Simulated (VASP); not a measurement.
Here is a VASP 6.6.1 calculation.

File INCAR:

```
PREC = Accurate ; ENCUT = 600
EDIFF = 1E-6 ; ISMEAR = -1
SIGMA = 0.02 ; LREAL = F
LASPH = T ; NELM = 200
ALGO = Normal ; ISIF = 2
LWAVE = F ; LCHARG = F
ISPIN = 2 ; MAGMOM = 7 0
LORBIT = 11 ; LMAXMIX = 6
GGA = CA ; NBANDS = 22
GGA_COMPAT = F
```

File KPOINTS:

```
Automatic mesh
0
Gamma
  7 7 7
```

POSCAR

```
EuN
1.0
    3.4786642073      0.0000000000      0.0000000000
    1.7393321036      3.0126115747      0.0000000000
    1.7393321036      1.0042038582      2.8403174314
Eu N
1 1
Direct
    0.0000000000      0.0000000000      0.0000000000
    0.5000000000      0.5000000000      0.5000000000
```

Potentials or basis: VASP PAW PBE potentials, release 64 (Eu, N).

The run is started by

```console
$ cat potpaw_PBE.64/Eu/POTCAR potpaw_PBE.64/N/POTCAR > POTCAR
$ mpirun -np 1 vasp_std > vasp.out
```

Question: Predict the pressure.

Answer: 0.5 GPa.

Question: Estimate the site moments.

Answer: Eu +6.12; N -0.28 μB.

Question: Predict the net moment.

Answer: 6.00 μB per cell.

Caveat: the PAW data sets were made with another functional, which shifts forces and pressure a little; a cell with one magnetic atom can't hold antiferromagnetic order, which such compounds often take. The state reached can hang on the start; a lower one may exist.

The LDA single point behind this (2 atoms in its input) needed 4.2 min (wall time) on one MPI rank of Intel Xeon 8259CL. The host was shared with other jobs.
